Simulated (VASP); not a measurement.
Write the native input for VASP 6.6.1 that does the following.

```
Task                   : single point
Functional             : PBE
Potentials or basis    : VASP PAW PBE potentials, release 64 (B, N)
Cutoff                 : 600 eV
k mesh                 : 12 × 12 × 6
Occupations            : fermi-dirac, width 0.05 eV
Spin                   : no spin polarisation
Dipole correction      : no
Further INCAR settings : ALGO = Normal; EDIFF = 1e-06; NBANDS = 16
```

The structure of BN lies in POSCAR:

```
BN
1.0
    2.5360000000      0.0000000000      0.0000000000
   -1.2680000000      2.1962400000      0.0000000000
    0.0000000000      0.0000000000      4.4089500000
B N
2 2
Direct
    0.6666666667      0.3333333333      0.0000000000
    0.3333333333      0.6666666667      0.5000000000
    0.6666666667      0.3333333333      0.3750000000
    0.3333333333      0.6666666667      0.8750000000
```

One way to write it, as run:

INCAR

```
ALGO = Normal
EDIFF = 1E-6
ENCUT = 600
GGA = PE
GGA_COMPAT = F
ISIF = 2
ISMEAR = -1
LASPH = T
LCHARG = T
LELF = T
LREAL = F
LVHAR = T
LWAVE = F
NBANDS = 16
NELM = 120
PREC = Accurate
SIGMA = 0.05
```

KPOINTS

```
k-points
0
Gamma
  12 12 6
```

Potentials or basis: VASP PAW PBE potentials, release 64 (B, N).

Command:

```bash
$ cat potpaw_PBE.64/B/POTCAR potpaw_PBE.64/N/POTCAR > POTCAR
$ mpirun -np 1 vasp_std > vasp.out
```

Results of the run:

| Quantity | Value |
| --- | --- |
| Pressure | -8.9 GPa |
| Largest force | 0.137 eV/Å |
| Band gap on the k mesh | 5.10 eV (least direct gap 6.75 eV) |

Caveat: the stress differs along the axes, from -38 to 5 GPa.

It took 31 s on 1 thread of Intel Xeon 8481C (shared host), peak memory 0.15 GiB.
